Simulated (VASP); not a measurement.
# MgS in VASP: further runs

Runs on MgS. Level: LDA. Tasks: single point.

Program: VASP 6.6.1. These are calculated values, not measurements. Logs are shortened: lines on timing, memory, paths and dates and some standing lists are left out, and cuts for length are marked.

### 1 The cell of the first run

The cell holds layers a few Å apart, 4 atoms: a = 4.007 Å, b = 4.007 Å, c = 9.715 Å, α = 65.64°, β = 65.64°, γ = 60.00°.

### 2 Single point, LDA

INCAR reads:

```
PREC = Accurate
ENCUT = 520
EDIFF = 1E-6
ISMEAR = 1
SIGMA = 0.1
LREAL = False
LASPH = True
NELM = 120
ALGO = Normal
ISIF = 2
LWAVE = False
LCHARG = False
NBANDS = 16
GGA_COMPAT = False
NELMDL = -8
```

KPOINTS reads:

```
Automatic mesh
0
Gamma
  4 4 4
```

POSCAR reads:

```
MgS
1.0
    0.0000000000      2.8331200000      2.8331200000
    2.8331200000      0.0000000000      2.8331200000
    6.8209405384      6.8209405384     -1.1547005384
Mg S
2 2
Direct
    0.0000000000      0.0000000000      0.0000000000
    0.0780383313      0.0780383313      0.3829425030
    0.8085287485      0.8085287485      0.2872068773
    0.8865670798      0.8865670798      0.6701493803
```

Potentials or basis: VASP PAW LDA potentials, release 64 (Mg, S).

The run is started by

```bash
$ cat potpaw_LDA.64/Mg/POTCAR potpaw_LDA.64/S/POTCAR > POTCAR
$ mpirun -np 1 vasp_std > vasp.out
```

OUTCAR:

```text
PREC = Accurate
   ENCUT = 520
   EDIFF = 1E-6
   ISMEAR = 1
   LREAL = False
   LASPH = True
   NELM = 120
   ISIF = 2
   NELMDL = -8

 ion  position               nearest neighbor table
   1  0.000  0.000  0.000-   3 2.45
   2  0.078  0.078  0.383-   3 2.45   3 2.45   3 2.45   4 2.45
   3  0.809  0.809  0.287-   2 2.45   2 2.45   2 2.45   1 2.45
   4  0.887  0.887  0.670-   2 2.45

  LATTYP: Found a trigonal (rhomboedric) cell.
 ALAT       =     8.8504607293
 COS(alpha) =     0.8975296591

  Lattice vectors:

 A1 = (   6.8209405384,   3.9878205384,  -3.9878205384)
 A2 = (   3.9878205384,   3.9878205384,  -6.8209405384)
 A3 = (   3.9878205384,   6.8209405384,  -3.9878205384)

Analysis of symmetry for initial positions (statically):
=====================================================================
 Subroutine PRICEL returns:
 Original cell was already a primitive cell.

 Routine SETGRP: Setting up the symmetry group for a
 trigonal (rhombohedral) supercell.

 Subroutine GETGRP returns: Found  6 space group operations
 (whereof  6 operations were pure point group operations)
 out of a pool of 12 trial point group operations.

The static configuration has the point symmetry C_3v.

Analysis of symmetry for dynamics (positions and initial velocities):
=====================================================================
 Subroutine PRICEL returns:
 Original cell was already a primitive cell.

 Routine SETGRP: Setting up the symmetry group for a
 trigonal (rhombohedral) supercell.

 Subroutine GETGRP returns: Found  6 space group operations
 (whereof  6 operations were pure point group operations)
 out of a pool of 12 trial point group operations.

The dynamic configuration has the point symmetry C_3v.

 Subroutine INISYM returns: Found  6 space group operations
 (whereof  6 operations are pure point group operations),
 and found     1 'primitive' translations

----------------------------------------------------------------------------------------

                                     Primitive cell

  volume of cell :     118.7658

  direct lattice vectors                    reciprocal lattice vectors
     0.000000000  2.833120000  2.833120000    -0.162711369  0.190256384  0.162711369
     2.833120000  0.000000000  2.833120000     0.190256384 -0.162711369  0.162711369
     6.820940538  6.820940538 -1.154700538     0.067583177  0.067583177 -0.067583177

  length of vectors
     4.006636728  4.006636728  9.715132165     0.298575737  0.298575737  0.117057497

  position of ions in fractional coordinates (direct lattice)
     0.000000000  0.000000000  0.000000000
     0.078038331  0.078038331  0.382942503
     0.808528749  0.808528749  0.287206877
     0.886567080  0.886567080  0.670149380

  ion indices of the primitive-cell ions
   primitive index   ion index
                 1           1
                 2           2
                 3           3
                 4           4

----------------------------------------------------------------------------------------

 KPOINTS: Automatic mesh

Automatic generation of k-mesh.
 Grid dimensions read from file:
 generate k-points for:    4    4    4

 Generating k-lattice:

  Cartesian coordinates                     Fractional coordinates (reciprocal lattice)
    -0.040677842  0.047564096  0.040677842     0.250000000  0.000000000 -0.000000000
     0.047564096 -0.040677842  0.040677842     0.000000000  0.250000000 -0.000000000
     0.016895794  0.016895794 -0.016895794     0.000000000  0.000000000  0.250000000

  Length of vectors
     0.074643934  0.074643934  0.029264374

  Shift w.r.t. Gamma in fractional coordinates (k-lattice)
     0.000000000  0.000000000  0.000000000

 Subroutine IBZKPT returns following result:
 ===========================================

 Found     13 irreducible k-points:

 Following reciprocal coordinates:
            Coordinates               Weight
  0.000000  0.000000  0.000000      1.000000
  0.250000  0.000000  0.000000      6.000000
  0.500000  0.000000  0.000000      3.000000
  0.250000  0.250000 -0.000000      6.000000
  0.500000  0.250000 -0.000000      6.000000
 -0.250000  0.250000  0.000000      6.000000
  0.000000  0.000000  0.250000      2.000000
  0.250000  0.000000  0.250000      6.000000
  0.500000  0.000000  0.250000      6.000000
 -0.250000  0.000000  0.250000      6.000000
  0.500000  0.250000  0.250000     12.000000
  0.000000  0.000000  0.500000      1.000000
  0.500000  0.000000  0.500000      3.000000
   k-points           NKPTS =     13   k-points in BZ     NKDIM =     13   number of bands    NBANDS=     16
   number of dos      NEDOS =    301   number of ions     NIONS =      4
   total plane-waves  NPLWV =  64800
   dimension x,y,z NGX =    30 NGY =   30 NGZ =   72
   dimension x,y,z NGXF=    60 NGYF=   60 NGZF=  144
   ions per type =               2   2
   NGX,Y,Z   is equivalent  to a cutoff of  12.45, 12.45, 12.32 a.u.
   NGXF,Y,Z  is equivalent  to a cutoff of  24.90, 24.90, 24.64 a.u.
 SYSTEM =  unknown system
   PREC   = accura    normal or accurate (medium, high low for compatibility)
   ISTART =      0    job   : 0-new  1-cont  2-samecut
   ICHARG =      2    charge: 1-file 2-atom 10-const
   ISPIN  =      1    spin polarized calculation?
   LNONCOLLINEAR =      F non collinear calculations
   LSORBIT =      F    spin-orbit coupling
   LASPH  =      T    aspherical Exc in radial PAW
   ENCUT  =  520.0 eV  38.22 Ry    6.18 a.u.   7.45  7.45 18.06*2*pi/ulx,y,z
   NELM   =    120;   NELMIN=  2; NELMDL= -8     # of ELM steps
   EDIFF  = 0.1E-05   stopping-criterion for ELM
   LREAL  =      F    real-space projection
   EDIFFG = 0.1E-04   stopping-criterion for IOM
   NSW    =      0    number of steps for IOM
   IBRION =     -1    ionic relax: 0-MD 1-quasi-New 2-CG
   NFREE  =      0    steps in history (QN), initial steepest desc. (CG)
   ISIF   =      2    stress and relaxation
   ISYM   =      2    0-nonsym 1-usesym 2-fastsym
   POTIM  = 0.5000    time-step for ionic-motion
   TEBEG  =    0.0;   TEEND  =   0.0 temperature during run
   PSTRESS=    0.0 pullay stress
   NELECT =      16.0000    total number of electrons
   NUPDOWN=      -1.0000    fix difference up-down
   EMIN   =  10.00;   EMAX   =-10.00  energy-range for DOS
   EFERMI =   0.00;   METHOD = LEGACY
   ISMEAR =     1;   SIGMA  =   0.10  broadening in eV -4-tet -1-fermi 0-gaus
   EFERMI_NEDOS =   21; number of points for ismear=-14 and -15
   IALGO  =     38    algorithm
   IMIX   =      4    mixing-type and parameters
     AMIX     =   0.40;   BMIX     =  1.00
     AMIX_MAG =   1.60;   BMIX_MAG =  1.00
  volume/ion in A,a.u.               =      29.69       200.37
  Fermi-wavevector in a.u.,A,eV,Ry     =   0.839237  1.585927  9.582828  0.704318
  Thomas-Fermi vector in A             =   1.953422
   LORBIT       =      0    0 simple, 1 ext, 2 COOP (PROOUT), +10 PAW based schemes
   GGA     = CA    functional components
   LHFCALC =     F    Hartree Fock is set to
   AEXX    =    0.0000 exact exchange contribution
   IVDW    =     0    specifies the selected vdW correction
   LEPSILON=     F    determine dielectric tensor
   LRPA    =     F    only Hartree local field effects (RPA)
 non-spin polarized calculation
 Methfessel and Paxton  Order N= 1 SIGMA  =   0.10
  energy-cutoff  :      520.00
  volume of cell :      118.77
 maximum number of plane-waves:      3224
 NGX is ok and might be reduce to    30

 number of electron      16.0000001 magnetization

 Free energy of the ion-electron system (eV)
  ---------------------------------------------------
  ext. energy  EPLUGINS =         0.00000000
  ---------------------------------------------------
  free energy    TOTEN  =       -14.13406691 eV

  energy without entropy =      -14.12248044  energy(sigma->0) =      -14.13020476

 E-fermi :   0.9967     XC(G=0):  -7.8938

 val. band max:        0.9636362131   @ k =  -0.2500   0.0000   0.2500
 cond. band min:       0.9983111632   @ k =   0.2500   0.0000   0.2500
 fundamental gap:      0.0346749501
 Fermi energy:         0.9967041441

 k-point     1 :       0.0000    0.0000    0.0000
  band No.  band energies     occupation
      1     -12.0768      2.00000
      2      -9.9840      2.00000
      3      -3.8299      2.00000
      4      -1.3185      2.00000
      5      -1.3185      2.00000
      6      -1.1098      2.00000
[... 8 lines left out ...]
     15       7.7921      0.00000
     16       7.7921      0.00000

 k-point     2 :       0.2500    0.0000    0.0000
  band No.  band energies     occupation
      1     -11.8501      2.00000
      2      -9.8328      2.00000
      3      -3.3215      2.00000
      4      -2.8668      2.00000
      5      -1.6124      2.00000
      6      -1.0959      2.00000
[... 8 lines left out ...]
     15       7.4887      0.00000
     16       7.9940      0.00000

 k-point     3 :       0.5000    0.0000    0.0000
  band No.  band energies     occupation
      1     -11.5945      2.00000
      2      -9.6691      2.00000
      3      -3.9008      2.00000
      4      -2.7363      2.00000
      5      -1.8666      2.00000
      6      -0.7367      2.00000
[... 8 lines left out ...]
     15       7.2094      0.00000
     16       7.9220      0.00000

 k-point     4 :       0.2500    0.2500   -0.0000
  band No.  band energies     occupation
      1     -11.8494      2.00000
      2      -9.8355      2.00000
      3      -3.2167      2.00000
      4      -2.8900      2.00000
      5      -1.6117      2.00000
      6      -1.3887      2.00000
[... 8 lines left out ...]
     15       7.3306      0.00000
     16       8.1425      0.00000
[... 115 lines left out ...]
 k-point    11 :       0.5000    0.2500    0.2500
  band No.  band energies     occupation
      1     -11.5975      2.00000
      2      -9.6702      2.00000
      3      -3.5239      2.00000
      4      -2.7097      2.00000
      5      -2.5341      2.00000
      6      -0.8519      2.00000
[... 8 lines left out ...]
     15       7.3548      0.00000
     16       7.6059      0.00000

 k-point    12 :       0.0000    0.0000    0.5000
  band No.  band energies     occupation
      1     -12.0747      2.00000
      2      -9.9924      2.00000
      3      -3.5424      2.00000
      4      -2.1452      2.00000
      5      -1.3184      2.00000
      6      -1.3184      2.00000
[... 8 lines left out ...]
     15       7.9381      0.00000
     16       7.9391      0.00000

 k-point    13 :       0.5000    0.0000    0.5000
  band No.  band energies     occupation
      1     -11.5944      2.00000
      2      -9.6702      2.00000
      3      -3.8757      2.00000
      4      -2.6558      2.00000
      5      -1.8649      2.00000
      6      -0.9664      2.00000
[... 8 lines left out ...]
     15       7.1169      0.00000
     16       8.3203      0.00000

------------------------ aborting loop because EDIFF is reached ----------------------------------------

  FORCE on cell =-STRESS in cart. coord.  units (eV):
  Direction    XX          YY          ZZ          XY          YZ          ZX
  --------------------------------------------------------------------------------------
  -------------------------------------------------------------------------------------
  Total       -3.8557676     -3.8557676     -3.8557676     -1.3723236      1.3723236      1.3723236
  in kB      -52.0151789    -52.0151789    -52.0151789    -18.5129568     18.5129568     18.5129568
  external PRESSURE =     -52.0151789 kB  Pullay stress =       0.0000000 kB

 VOLUME and BASIS-vectors are now :
 -----------------------------------------------------------------------------
  energy-cutoff  :      520.00
  volume of cell :      118.77
      direct lattice vectors                 reciprocal lattice vectors
     0.000000000  2.833120000  2.833120000    -0.162711369  0.190256384  0.162711369
     2.833120000  0.000000000  2.833120000     0.190256384 -0.162711369  0.162711369
     6.820940538  6.820940538 -1.154700538     0.067583177  0.067583177 -0.067583177

 POSITION                                       TOTAL-FORCE (eV/Angst)
 -----------------------------------------------------------------------------------
      0.00000      0.00000      0.00000        -0.528351     -0.528351      0.528351
      2.83312      2.83312     -0.00000         0.482854      0.482854     -0.482854
      4.24968      4.24968      4.24968        -0.380246     -0.380246      0.380246
      7.08280      7.08280      4.24968         0.425743      0.425743     -0.425743
 -----------------------------------------------------------------------------------
    total drift:                                0.000408      0.000408     -0.000413

  FREE ENERGIE OF THE ION-ELECTRON SYSTEM (eV)
  ---------------------------------------------------
  free  energy   TOTEN  =       -14.1340669128 eV

  energy  without entropy=      -14.1224804439  energy(sigma->0) =      -14.13020476
```

Run time: 33 s. Hardware: 1 thread of Intel Xeon 8481C, shared host; peak memory 0.2 GiB.

Results:

| Item | Value |
| --- | --- |
| Free energy | -14.1341 eV |
| Largest force | 0.915 eV/Å |
| Band gap on the k mesh | zero (bands 8 and 9 overlap by 0.22 eV) |

Forces in eV/Å, atoms in the order of the input:
```
Mg  -0.528 -0.528  0.528
Mg   0.483  0.483 -0.483
S   -0.380 -0.380  0.380
S    0.426  0.426 -0.426
```

Caveat: the k points lie up to 0.46 Å⁻¹ apart.

### 3 Single point, LDA

This run uses another cell than the first one.

INCAR, as its differences from that of step 2:

```diff
@@ -11,3 +11,6 @@
 LWAVE = False
-LCHARG = False
+LCHARG = True
+GGA = CA
+LELF = True
+LVHAR = True
 NBANDS = 16
```

KPOINTS reads:

```
regular mesh
0
Gamma
  4 4 4
```

POSCAR reads:

```
MgS
1.0
    0.0000000000      2.8331200000      2.8331200000
    2.8331200000      0.0000000000      2.8331200000
    8.5529913459      8.5529913459     -2.8867513459
Mg S
2 2
Direct
    0.0000000000      0.0000000000      0.0000000000
    0.1443900239      0.1443900239      0.2834149641
    0.8582925179      0.8582925179      0.2125612231
    1.0026825419      1.0026825419      0.4959761872
```

Potentials or basis: VASP PAW LDA potentials, release 64 (Mg, S).

The run is started by

```bash
$ cat potpaw_LDA.64/Mg/POTCAR potpaw_LDA.64/S/POTCAR > POTCAR
$ mpirun -np 1 vasp_std > vasp.out
```

Run time: 47 s. Hardware: 1 thread of Intel Xeon 8481C, shared host; peak memory 0.22 GiB.

The run converged. Its results:

```
Free energy            : -13.0066 eV
Largest force          : 0.850 eV/Å
Band gap on the k mesh : zero (bands 8 and 9 overlap by 0.36 eV)
```

Forces on the atoms (eV/Å):
```
Mg   0.264  0.264 -0.264
Mg   0.491  0.491 -0.491
S   -0.417 -0.417  0.417
S   -0.338 -0.338  0.338
```

Levels at points of the mesh, in eV from the Fermi level:
```csv
k point,band 6,band 7,band 8,band 9,band 10,band 11
"(0.00, 0.00, 0.00)",-1.87,-1.06,0.36,0.36,2.42,3.82
"(0.50, 0.00, 0.00)",-1.37,-1.04,-0.01,0.49,0.53,3.42
"(0.00, 0.00, 0.50)",-1.87,-0.94,0.36,0.36,2.20,3.99
"(0.50, 0.00, 0.50)",-1.37,-1.05,-0.01,0.50,0.56,3.39
```

Caveat: the k points lie up to 0.45 Å⁻¹ apart; there is no dipole correction, which matters where the two faces differ.

### 4 Single point, LDA

This run uses another cell than the first one, of 26.22 Å³/atom.

INCAR reads:

```
SYSTEM = MgS
  PREC = Accurate
  ENCUT = 520
  EDIFF = 1E-6
  ISMEAR = 1
  SIGMA = 0.1
  LREAL = .False.
  LASPH = .True.
  NELM = 120
  ALGO = Normal
  ISIF = 2
  LWAVE = .False.
  LCHARG = .False.
  GGA = CA
  NBANDS = 16
  GGA_COMPAT = .False.
  NELMDL = -8
```

KPOINTS reads:

```
Automatic mesh
0
Gamma
  4 4 4
  0 0 0
```

POSCAR reads:

```
MgS
1.0
    0.0000000000      2.8331200000      2.8331200000
    2.8331200000      0.0000000000      2.8331200000
    6.2435902692      6.2435902692     -0.5773502692
Mg S
2 2
Direct
    0.0000000000      0.0000000000      0.0000000000
    0.0441921932      0.0441921932      0.4337117102
    0.7831441449      0.7831441449      0.3252837827
    0.8273363381      0.8273363381      0.7589954929
```

The run is started by

```bash
$ cat potpaw_LDA.64/Mg/POTCAR potpaw_LDA.64/S/POTCAR > POTCAR
$ mpirun -np 1 vasp_std > vasp.out
```

Run time: 36 s. Hardware: 1 thread of Intel Xeon 8481C, shared host; peak memory 0.2 GiB.

Results (log left out):

```
Free energy            : -16.7558 eV
Largest force          : 2.546 eV/Å
Band gap on the k mesh : 0.03 eV
```

Forces on the atoms (eV/Å):
```
Mg  -1.470 -1.470  1.470
Mg   0.517  0.517 -0.517
S   -0.444 -0.444  0.444
S    1.397  1.397 -1.397
```

Levels at points of the mesh, in eV from the valence-band top:
| k point | band 4 | band 5 | band 6 | band 7 | band 8 | band 9 | band 10 | band 11 | band 12 | band 13 |
| --- | --- | --- | --- | --- | --- | --- | --- | --- | --- | --- |
| (0.00, 0.00, 0.00) | -2.58 | -2.58 | -2.21 | 0.00 | 0.00 | 0.03 | 2.99 | 5.16 | 5.51 | 5.51 |
| (0.50, 0.00, 0.00) | -4.03 | -3.13 | -2.25 | -2.03 | -0.50 | 1.22 | 1.82 | 3.31 | 5.19 | 5.57 |
| (0.00, 0.00, 0.50) | -3.43 | -2.58 | -2.58 | -0.01 | -0.01 | 1.58 | 2.38 | 4.67 | 5.66 | 5.66 |
| (0.50, 0.00, 0.50) | -3.80 | -3.12 | -2.62 | -2.47 | -0.55 | 2.15 | 2.96 | 3.11 | 4.35 | 5.52 |

Caveat: the k points lie up to 0.46 Å⁻¹ apart; semilocal functionals underestimate gaps, and a narrow one can read as zero.

### 5 The runs side by side

| cell | gap on the mesh (eV) | largest force (eV/Å) |
| --- | --- | --- |
| a = 4.007, b = 4.007, c = 9.715 Å, angles 65.6, 65.6, 60.0°, 4 atoms | none | 0.92 |
| a = 4.007, b = 4.007, c = 12.435 Å, angles 71.2, 71.2, 60.0°, 4 atoms | none | 0.85 |
| a = 4.007, b = 4.007, c = 8.849 Å, angles 63.1, 63.1, 60.0°, 4 atoms | 0.03 | 2.55 |

Alike in all rows: task single point; level LDA; potentials or basis VASP PAW LDA potentials, release 64 (Mg, S); no spin polarisation; k mesh 4 × 4 × 4; cutoff (eV) 520; smearing methfessel-paxton 0.1 eV.

Caveats: all runs use coarse meshes; there is no dipole correction, which matters where the two faces differ (at least some runs); semilocal functionals underestimate gaps, and a narrow one can read as zero (at least some runs).

Total energies depend on the potentials used, so only differences within one code and one set of settings carry meaning.

The gap in the log of VASP goes by the Fermi energy; the results here count the filled bands.